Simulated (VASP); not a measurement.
# AcP (Pm-3m) in VASP: further runs

AcP is run at these levels: PBEsol; tasks: single point.

All numbers are computed with VASP 6.6.1; they aren't measurements. Logs are shortened: lines on timing, memory, paths and dates and some standing lists are left out, and cuts for length are marked.

## Step 1: The cell of the first run

It takes space group Pm-3m (No. 221, cubic). The conventional cell has a = 3.842 Å, b = 3.842 Å, c = 3.842 Å, α = 90.00°, β = 90.00°, γ = 90.00°. Ac (site symmetry m-3m) has 8 P at 3.33 Å and 6 Ac at 3.84 Å within 4.4 Å. P (site symmetry m-3m) has 8 Ac at 3.33 Å and 6 P at 3.84 Å within 4.4 Å.

## Step 2: Single point, PBEsol

INCAR reads:

```
PREC = Accurate
ENCUT = 520
EDIFF = 1E-6
ISMEAR = 0
SIGMA = 0.05
LREAL = F
LASPH = T
NELM = 100
ALGO = Normal
ISIF = 2
LWAVE = F
LCHARG = T
GGA = PS
LELF = T
LVHAR = T
NBANDS = 15
```

KPOINTS reads:

```
Automatic mesh
0
Gamma
  8 8 8
```

POSCAR reads:

```
AcP
1.0
    3.8415933962      0.0000000000      0.0000000000
    0.0000000000      3.8415933962      0.0000000000
    0.0000000000      0.0000000000      3.8415933962
Ac P
1 1
Direct
    0.0000000000      0.0000000000      0.0000000000
    0.5000000000      0.5000000000      0.5000000000
```

Potentials or basis: VASP PAW PBE potentials, release 64 (Ac, P).

Command:

```
$ cat potpaw_PBE.64/Ac/POTCAR potpaw_PBE.64/P/POTCAR > POTCAR
$ mpirun -np 1 vasp_std > vasp.out
```

OUTCAR:

```text
PREC = Accurate
   ENCUT = 520
   EDIFF = 1E-6
   ISMEAR = 0
   LREAL = F
   LASPH = T
   NELM = 100
   ISIF = 2
   GGA = PS

 ion  position               nearest neighbor table
   1  0.000  0.000  0.000-
   2  0.500  0.500  0.500-

  LATTYP: Found a simple cubic cell.
 ALAT       =     3.8415933962

  Lattice vectors:

 A1 = (   3.8415933962,   0.0000000000,   0.0000000000)
 A2 = (   0.0000000000,   3.8415933962,   0.0000000000)
 A3 = (   0.0000000000,   0.0000000000,   3.8415933962)

Analysis of symmetry for initial positions (statically):
=====================================================================
 Subroutine PRICEL returns:
 Original cell was already a primitive cell.

 Routine SETGRP: Setting up the symmetry group for a
 simple cubic supercell.

 Subroutine GETGRP returns: Found 48 space group operations
 (whereof 48 operations were pure point group operations)
 out of a pool of 48 trial point group operations.

The static configuration has the point symmetry O_h .

Analysis of symmetry for dynamics (positions and initial velocities):
=====================================================================
 Subroutine PRICEL returns:
 Original cell was already a primitive cell.

 Routine SETGRP: Setting up the symmetry group for a
 simple cubic supercell.

 Subroutine GETGRP returns: Found 48 space group operations
 (whereof 48 operations were pure point group operations)
 out of a pool of 48 trial point group operations.

The dynamic configuration has the point symmetry O_h .

 Subroutine INISYM returns: Found 48 space group operations
 (whereof 48 operations are pure point group operations),
 and found     1 'primitive' translations

----------------------------------------------------------------------------------------

                                     Primitive cell

  volume of cell :      56.6936

  direct lattice vectors                    reciprocal lattice vectors
     3.841593396  0.000000000  0.000000000     0.260308652  0.000000000  0.000000000
     0.000000000  3.841593396  0.000000000     0.000000000  0.260308652  0.000000000
     0.000000000  0.000000000  3.841593396     0.000000000  0.000000000  0.260308652

  length of vectors
     3.841593396  3.841593396  3.841593396     0.260308652  0.260308652  0.260308652

  position of ions in fractional coordinates (direct lattice)
     0.000000000  0.000000000  0.000000000
     0.500000000  0.500000000  0.500000000

  ion indices of the primitive-cell ions
   primitive index   ion index
                 1           1
                 2           2

----------------------------------------------------------------------------------------

 KPOINTS: Automatic mesh

Automatic generation of k-mesh.
 Grid dimensions read from file:
 generate k-points for:    8    8    8

 Generating k-lattice:

  Cartesian coordinates                     Fractional coordinates (reciprocal lattice)
     0.032538582  0.000000000  0.000000000     0.125000000  0.000000000  0.000000000
     0.000000000  0.032538582  0.000000000     0.000000000  0.125000000  0.000000000
     0.000000000  0.000000000  0.032538582     0.000000000  0.000000000  0.125000000

  Length of vectors
     0.032538582  0.032538582  0.032538582

  Shift w.r.t. Gamma in fractional coordinates (k-lattice)
     0.000000000  0.000000000  0.000000000

 Subroutine IBZKPT returns following result:
 ===========================================

 Found     35 irreducible k-points:

 Following reciprocal coordinates:
            Coordinates               Weight
  0.000000  0.000000  0.000000      1.000000
  0.125000  0.000000  0.000000      6.000000
  0.250000  0.000000  0.000000      6.000000
  0.375000  0.000000  0.000000      6.000000
  0.500000  0.000000  0.000000      3.000000
  0.125000  0.125000  0.000000     12.000000
[... 16 lines left out ...]
  0.375000  0.375000  0.125000     24.000000
  0.500000  0.375000  0.125000     24.000000
 [... further k-points ...]
   k-points           NKPTS =     35   k-points in BZ     NKDIM =     35   number of bands    NBANDS=     15
   number of dos      NEDOS =    301   number of ions     NIONS =      2
   total plane-waves  NPLWV =  27000
   dimension x,y,z NGX =    30 NGY =   30 NGZ =   30
   dimension x,y,z NGXF=    60 NGYF=   60 NGZF=   60
   ions per type =               1   1
   NGX,Y,Z   is equivalent  to a cutoff of  12.98, 12.98, 12.98 a.u.
   NGXF,Y,Z  is equivalent  to a cutoff of  25.97, 25.97, 25.97 a.u.
 SYSTEM =  unknown system
   PREC   = accura    normal or accurate (medium, high low for compatibility)
   ISTART =      0    job   : 0-new  1-cont  2-samecut
   ICHARG =      2    charge: 1-file 2-atom 10-const
   ISPIN  =      1    spin polarized calculation?
   LNONCOLLINEAR =      F non collinear calculations
   LSORBIT =      F    spin-orbit coupling
   LASPH  =      T    aspherical Exc in radial PAW
   ENCUT  =  520.0 eV  38.22 Ry    6.18 a.u.   7.14  7.14  7.14*2*pi/ulx,y,z
   NELM   =    100;   NELMIN=  2; NELMDL= -5     # of ELM steps
   EDIFF  = 0.1E-05   stopping-criterion for ELM
   LREAL  =      F    real-space projection
   EDIFFG = 0.1E-04   stopping-criterion for IOM
   NSW    =      0    number of steps for IOM
   IBRION =     -1    ionic relax: 0-MD 1-quasi-New 2-CG
   NFREE  =      0    steps in history (QN), initial steepest desc. (CG)
   ISIF   =      2    stress and relaxation
   ISYM   =      2    0-nonsym 1-usesym 2-fastsym
   POTIM  = 0.5000    time-step for ionic-motion
   TEBEG  =    0.0;   TEEND  =   0.0 temperature during run
   PSTRESS=    0.0 pullay stress
   NELECT =      16.0000    total number of electrons
   NUPDOWN=      -1.0000    fix difference up-down
   EMIN   =  10.00;   EMAX   =-10.00  energy-range for DOS
[... 5 lines left out ...]
     AMIX     =   0.40;   BMIX     =  1.00
     AMIX_MAG =   1.60;   BMIX_MAG =  1.00
  volume/ion in A,a.u.               =      28.35       191.29
  Fermi-wavevector in a.u.,A,eV,Ry     =   1.073833  2.029250 15.689115  1.153117
  Thomas-Fermi vector in A             =   2.209644
   LORBIT       =      0    0 simple, 1 ext, 2 COOP (PROOUT), +10 PAW based schemes
   GGA     = PS    functional components
   LHFCALC =     F    Hartree Fock is set to
   AEXX    =    0.0000 exact exchange contribution
   IVDW    =     0    specifies the selected vdW correction
   LEPSILON=     F    determine dielectric tensor
   LRPA    =     F    only Hartree local field effects (RPA)
 non-spin polarized calculation
 Gauss-broadening in eV      SIGMA  =   0.05
  energy-cutoff  :      520.00
  volume of cell :       56.69
 maximum number of plane-waves:      1568
 NGX is ok and might be reduce to    30
   NGX = 15   NGY = 15   NGZ = 15

 number of electron      16.0000000 magnetization

 Free energy of the ion-electron system (eV)
  ---------------------------------------------------
  ext. energy  EPLUGINS =         0.00000000
  ---------------------------------------------------
  free energy    TOTEN  =       -12.44449294 eV

  energy without entropy =      -12.44279927  energy(sigma->0) =      -12.44364610

 E-fermi :   6.5955     XC(G=0): -10.2144

 val. band max:        6.5912101611   @ k =   0.1250   0.0000   0.0000
 cond. band min:       6.6047156861   @ k =   0.5000   0.3750   0.0000
 fundamental gap:      0.0135055250
 Fermi energy:         6.5954877506

 k-point     1 :       0.0000    0.0000    0.0000
  band No.  band energies     occupation
      1     -28.6304      2.00000
      2      -7.9763      2.00000
      3      -7.9763      2.00000
      4      -7.9763      2.00000
      5      -3.2373      2.00000
      6       6.0350      2.00000
      7       6.0350      2.00000
      8       6.7349      0.00008
      9       6.7349      0.00008
     10       6.7349      0.00008
     11       9.2113      0.00000
     12      11.5124      0.00000
     13      11.5124      0.00000
     14      11.5124      0.00000
     15      11.7773      0.00000

 k-point     2 :       0.1250    0.0000    0.0000
  band No.  band energies     occupation
      1     -28.6230      2.00000
      2      -8.1822      2.00000
      3      -7.9590      2.00000
      4      -7.9590      2.00000
      5      -3.0130      2.00000
      6       5.3899      2.00000
      7       6.1403      2.00000
      8       6.5912      1.09630
      9       6.5912      1.09630
     10       6.9847      0.00000
     11      10.0785      0.00000
     12      11.1563      0.00000
     13      11.1563      0.00000
     14      11.2293      0.00000
     15      11.7933      0.00000

 k-point     3 :       0.2500    0.0000    0.0000
  band No.  band energies     occupation
      1     -28.6050      2.00000
      2      -8.6210      2.00000
      3      -7.9169      2.00000
      4      -7.9169      2.00000
      5      -2.4855      2.00000
      6       4.0568      2.00000
      7       6.2503      2.00000
      8       6.2503      2.00000
      9       6.4368      1.99999
     10       8.2168      0.00000
     11      10.5336      0.00000
     12      11.0333      0.00000
     13      11.0333      0.00000
     14      11.4483      0.00000
     15      11.8294      0.00000
[... 343 lines left out ...]
 k-point    23 :       0.3750    0.3750    0.1250
  band No.  band energies     occupation
      1     -28.5376      2.00000
      2      -8.7663      2.00000
      3      -8.7112      2.00000
      4      -7.9379      2.00000
      5      -2.0736      2.00000
      6       4.1369      2.00000
      7       4.7816      2.00000
      8       5.9128      2.00000
      9       7.6494      0.00000
     10       9.5222      0.00000
     11       9.7133      0.00000
     12      10.3767      0.00000
     13      10.8464      0.00000
     14      11.5185      0.00000
     15      12.1558      0.00000

 k-point    24 :       0.5000    0.3750    0.1250
  band No.  band energies     occupation
      1     -28.5303      2.00000
      2      -8.8703      2.00000
      3      -8.6975      2.00000
      4      -7.9199      2.00000
      5      -2.1175      2.00000
      6       4.3386      2.00000
      7       4.5867      2.00000
      8       6.0906      2.00000
      9       7.2798      0.00000
     10       9.4490      0.00000
     11       9.6683      0.00000
     12      10.7950      0.00000
     13      10.9723      0.00000
     14      11.3009      0.00000
     15      12.1506      0.00000

 [... further k-points ...]
[... 5 lines left out ...]
  --------------------------------------------------------------------------------------
  -------------------------------------------------------------------------------------
  Total       -2.1072805     -2.1072805     -2.1072805      0.0000000      0.0000000      0.0000000
  in kB      -59.5523265    -59.5523265    -59.5523265      0.0000000      0.0000000      0.0000000
  external PRESSURE =     -59.5523265 kB  Pullay stress =       0.0000000 kB

 VOLUME and BASIS-vectors are now :
 -----------------------------------------------------------------------------
  energy-cutoff  :      520.00
  volume of cell :       56.69
      direct lattice vectors                 reciprocal lattice vectors
     3.841593396  0.000000000  0.000000000     0.260308652  0.000000000  0.000000000
     0.000000000  3.841593396  0.000000000     0.000000000  0.260308652  0.000000000
     0.000000000  0.000000000  3.841593396     0.000000000  0.000000000  0.260308652

 POSITION                                       TOTAL-FORCE (eV/Angst)
 -----------------------------------------------------------------------------------
      0.00000      0.00000      0.00000         0.000000      0.000000      0.000000
      1.92080      1.92080      1.92080         0.000000      0.000000      0.000000
 -----------------------------------------------------------------------------------
    total drift:                                0.000000     -0.000000     -0.000000

  FREE ENERGIE OF THE ION-ELECTRON SYSTEM (eV)
  ---------------------------------------------------
  free  energy   TOTEN  =       -12.4444929366 eV

  energy  without entropy=      -12.4427992668  energy(sigma->0) =      -12.44364610
```

Wall time 33 s (1 thread of Intel Xeon Platinum 8259CL at 2.50GHz (Skylake/Cascade Lake), shared host); peak memory 0.2 GiB.

What came out:

```yaml
Free_energy: -12.4445 eV
Pressure: -6.0 GPa
Band_gap_on_the_k_mesh: zero (bands 8 and 9 overlap by 0.30 eV)
```

Caveat: the cell stands under tension; the PAW data sets were made with another functional, which shifts forces and pressure a little; spin-orbit coupling is left out, which moves the levels of the heavy elements.

## Step 3: Single point, PBEsol (26.64 Å³/atom)

This run uses another cell than the first one, of 26.64 Å³/atom.

INCAR reads:

```
SYSTEM = AcP
PREC = Accurate ; ENCUT = 520
EDIFF = 1E-6 ; ISMEAR = 0
SIGMA = 0.05 ; LREAL = .False.
LASPH = .True. ; NELM = 80
ALGO = Fast ; ISIF = 2
LWAVE = .False. ; LCHARG = .False.
GGA = PS ; NBANDS = 15
```

KPOINTS reads:

```
Automatic mesh
0
Gamma
  8 8 8
  0 0 0
```

POSCAR reads:

```
AcP
1.0
    3.7627431853      0.0000000000      0.0000000000
    0.0000000000      3.7627431853      0.0000000000
    0.0000000000      0.0000000000      3.7627431853
Ac P
1 1
Direct
    0.0000000000      0.0000000000      0.0000000000
    0.5000000000      0.5000000000      0.5000000000
```

Potentials or basis: VASP PAW PBE potentials, release 64 (Ac, P).

Command:

```
$ cat potpaw_PBE.64/Ac/POTCAR potpaw_PBE.64/P/POTCAR > POTCAR
$ mpirun -np 1 vasp_std > vasp.out
```

It took 44 s on 1 thread of Intel Xeon Platinum 8259CL at 2.50GHz (Skylake/Cascade Lake), shared host; peak memory 0.18 GiB.

It converged, with:

```yaml
Free_energy: -12.5372 eV
Pressure: -2.6 GPa
Band_gap_on_the_k_mesh: zero (bands 8 and 9 overlap by 0.44 eV)
```

Levels at points of the mesh, in eV from the Fermi level:
```csv
k point,band 6,band 7,band 8,band 9,band 10,band 11
"(0.00, 0.00, 0.00)",-0.66,-0.66,0.21,0.21,0.21,3.21
"(0.50, 0.00, 0.00)",-4.27,-0.86,-0.86,0.47,2.73,4.54
"(0.50, 0.50, 0.00)",-1.53,-1.53,-0.15,0.24,2.73,2.73
"(0.50, 0.50, 0.50)",-3.75,-3.75,-3.75,5.01,5.01,5.01
```

Caveat: the PAW data sets were made with another functional, which shifts forces and pressure a little; spin-orbit coupling is left out, which moves the levels of the heavy elements.
